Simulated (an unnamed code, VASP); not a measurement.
Two plane-wave programs on Sc3Ge

The input INCAR:

```
SYSTEM = Sc3Ge
ALGO     = Fast           ! electronic algorithm
EDIFF    = 1E-6           ! SCF threshold, eV
ENCUT    = 520            ! plane-wave cutoff, eV
GGA      = PE             ! functional
ISIF     = 2              ! what is computed and relaxed
ISMEAR   = 0              ! smearing method
ISPIN    = 2              ! spin polarisation
LASPH    = .True.         ! aspherical terms in the spheres
LCHARG   = .False.        ! write CHGCAR
LMAXMIX  = 4              ! l up to which the mixer works
LORBIT   = 11             ! projections on sites
LREAL    = .False.        ! projectors in reciprocal space
LWAVE    = .False.        ! write WAVECAR
MAGMOM   = 1 1 1 0        ! initial moments
NBANDS   = 36             ! bands
NELM     = 150            ! most SCF steps
PREC     = Accurate       ! precision mode
SIGMA    = 0.1            ! smearing width, eV
```

File KPOINTS:

```
k-points
0
Gamma
  4 4 4
  0 0 0
```

POSCAR

```
Sc3Ge
1.0
    0.0000000000      3.4519825164      3.4519825164
    3.4519825164      0.0000000000      3.4519825164
    3.4519825164      3.4519825164      0.0000000000
Sc Ge
3 1
Direct
    0.2500000000      0.2500000000      0.2500000000
    0.7500000000      0.7500000000      0.7500000000
    0.5000000000      0.5000000000      0.5000000000
    0.0000000000      0.0000000000      0.0000000000
```

Input for the unnamed code:

```yaml
crystal:
  lattice:
    - [0.0, 3.4519825164, 3.4519825164]
    - [3.4519825164, 0.0, 3.4519825164]
    - [3.4519825164, 3.4519825164, 0.0]
  atoms:
    - { symbol: Sc, position: [0.25, 0.25, 0.25], spin: 1.0 }
    - { symbol: Sc, position: [0.75, 0.75, 0.75], spin: 1.0 }
    - { symbol: Sc, position: [0.5, 0.5, 0.5], spin: 1.0 }
    - { symbol: Ge, position: [0.0, 0.0, 0.0] }
basis:
  ecutwfc: 420
kpoints:
  mp_grid: { grid: [4, 4, 4] }
hamiltonian:
  xc: pbe
scf:
  occupations: { method: gaussian, width: 0.1 }
  lower_state_search: "off"
output:
  forces: true
  stress: true
  eigenvalues: true
  populations: true
magnetization:
  spin_polarized: true
```

Change from the starting cell: species swapped into the Na3In type (Fm-3m, No. 225).

Alike in both runs: task single point; functional PBE; k mesh 4 × 4 × 4; occupations gaussian, width 0.1 eV; collinear spin.

|  | VASP | unnamed code |
| --- | --- | --- |
| version | VASP 6.6.1 | unnamed code |
| potentials or method | VASP PAW PBE potentials, release 64 (Sc_sv, Ge_d) | scalar-relativistic, plane waves, PAW |
| plane-wave cutoff (eV) | 520 | 420 |
| valence electrons in the cell | 47 | 47 |

```tsv
	VASP	unnamed code	unnamed code less VASP
gap on the k mesh at the Fermi level (eV)	none	none	-
pressure (GPa)	0.4	0.3	-0.10
net moment per atom (μB)	0.46	0.46	+0.001
size of the moment on the site where the two differ most (μB)	0.62	0.61	-0.015
```

Site moments also hang on the region over which each program counts them. A gap of «none» marks a metal or a gap that the smearing closes. The functional is the same, so the differences come from potentials, cutoffs and numerics.

The k mesh is coarse, so the values compare programs but aren't converged.

Run times:

|  | unnamed code | VASP |
| --- | --- | --- |
| wall time | 5.9 s | not given |
| run on | 1 thread | 1 core |
| processor | Arm Neoverse V1 | Intel Xeon Platinum 8488C (Sapphire Rapids) |
| launch command | `dft run input.yaml --threads 1 --pin off --max-ram 2560MiB --backend cpu --events-out ev --progress --plain --runs-dir out` | `mpirun -np 1 vasp_std > vasp.out` |

Each time is that of a single run on a host shared with other jobs, which can slow it. A run may also have computed things that aren't shown. The unnamed code was a development build. These times show the scale of the cost.
